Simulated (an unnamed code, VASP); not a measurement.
**One calculation of CsNi, two programs**

```
Cs Ni
1.0
     6.33428    0.00000    0.00000
    -3.16714    5.48564    0.00000
     0.00000    0.00000    7.39760
Cs Ni
2 2
Direct
  0.33333 0.66667 0.25000
  0.66667 0.33333 0.75000
  0.33333 0.66667 0.75000
  0.66667 0.33333 0.25000
```

Alike in both runs: functional PBE; k mesh 12 × 12 × 6; occupations gaussian, width 0.1 eV; no spin polarisation.

The unnamed code relaxed the structure, and its values are those at the end. VASP's run is a single point on that final structure, the one shown.

|  | VASP | unnamed code |
| --- | --- | --- |
| version | VASP 6.6.1 | unnamed code |
| potentials or method | VASP PAW PBE potentials, release 64 (Cs_sv, Ni) | scalar-relativistic, plane waves, PAW |
| plane-wave cutoff (eV) | 540 | 420 |
| valence electrons in the cell | 38 | 54 |

|  | VASP | unnamed code | unnamed code less VASP |
| --- | --- | --- | --- |
| gap on the k mesh at the Fermi level (eV) | none | none | - |
| pressure (GPa) | 0.0 | 0.0 | -0.01 |

A gap of «none» marks a metal or a gap that the smearing closes. VASP's potentials hold 38 valence electrons a cell and the unnamed code's 54, so a difference there can come from the potentials and not from the codes. The unnamed code's warnings: xc potential rough in thin density.

Neither program's run includes spin-orbit coupling.

Cost of the runs:

|  | unnamed code | VASP |
| --- | --- | --- |
| wall time | 192 s | not given |
| run on | 1 thread | 4 cores (one MPI rank each) |
| processor | Arm Neoverse V2 | Intel Xeon Platinum 8259CL (Skylake/Cascade Lake) |
| launch command | `dft run input.yaml --threads 1 --pin off --max-ram 2560MiB --backend cpu --events-out ev --progress --plain --runs-dir out` | `mpirun -np 4 vasp_std > vasp.out` |

Each run was timed once on a shared host, so it is rough. The unnamed code's time covers its whole relaxation, of 4 steps. The unnamed code was a development build. These times show the scale of the cost.
